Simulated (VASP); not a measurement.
Runs of VASP 6.6.1 on NaB3. The structure is that of space group Pm-3m (No. 221), or close to it. The cells are those of the table. The cell was built from a structure type or drawn by symmetry, and may not be a known phase.

| task | cell | k mesh | cutoff (eV) | gap on the mesh (eV) | pressure (GPa) |
| --- | --- | --- | --- | --- | --- |
| single point | a = 3.297 Å, 4 atoms | 6 × 6 × 6 | 520 | none | (a) |
| single point | a = 3.296 Å, 4 atoms | 14 × 14 × 14 | 520 | none | 0.4 |
| relaxation of cell and atoms | relaxed from a = 3.509 Å, 4 atoms | 6 × 6 × 6 | 600 | none | -0.7 |
| relaxation of cell and atoms | relaxed from a = 3.297 Å, 4 atoms | 14 × 14 × 14 | 600 | none | 0.2 |

Alike in all rows: level PBE; potentials or basis VASP PAW PBE potentials, release 64 (Na_pv, B); no spin polarisation; smearing gaussian 0.1 eV.

Q: Estimate the missing entries.

A: (a) 0.3.

Caveats: the relaxation stopped at its first step, so nothing moved (at least some runs).

A gap of «none» marks levels without a gap at the run's occupations.

Wall-clock times with 4 atoms in the input: PBE single point (2 runs), 5.6 to 33 s each; PBE cell relaxation (2 runs), 13 to 31 s each. They ran on one MPI rank of AMD EPYC 9R45 (Zen 5). The times give a sense of scale, and aren't a controlled comparison. The hosts were shared with other jobs, which can slow a run.
